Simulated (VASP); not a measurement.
A run of VASP 6.6.1 is set up as follows.

File INCAR:

```
  PREC = Accurate
  ENCUT = 400
  EDIFF = 1E-6
  ISMEAR = 0
  SIGMA = 0.02
  LREAL = False
  LASPH = True
  NELM = 120
  ALGO = Normal
  ISIF = 2
  LWAVE = False
  LCHARG = False
  LDIPOL = True
  IDIPOL = 3
  DIPOL = 0.5 0.5 0.500
  GGA = PE
  IVDW = 12
  NBANDS = 16
  GGA_COMPAT = False
  NELMDL = -8
```

KPOINTS

```
regular mesh
0
Gamma
  9 9 1
```

The input POSCAR:

```
InSb
1.0
    4.3550000000      0.0000000000      0.0000000000
   -2.1775000000      3.7715406335      0.0000000000
    0.0000000000      0.0000000000     28.0000000000
In Sb
1 1
Direct
    0.3333333333      0.6666666667      0.5088928571
    0.6666666667      0.3333333333      0.4911071429
```

Potentials or basis: VASP PAW PBE potentials, release 64 (In_d, Sb).

Command:

```bash
$ cat potpaw_PBE.64/In_d/POTCAR potpaw_PBE.64/Sb/POTCAR > POTCAR
$ mpirun -np 1 vasp_std > vasp.out
```

(1) What does it give for the band gap on the k mesh?

(2) Estimate the dispersion energy per atom.

(3) What does it give for the largest force?

## Answers

(1) 1.37 eV.

(2) -0.166 eV.

(3) 0.984 eV/Å.

Caveat: spin-orbit coupling is left out, which moves the levels of the heavy elements.

The PBE+D3(BJ) single point behind this (2 atoms in its input) took 2 min (wall time) on one MPI rank of Intel Xeon 8481C. The host was shared with other jobs.
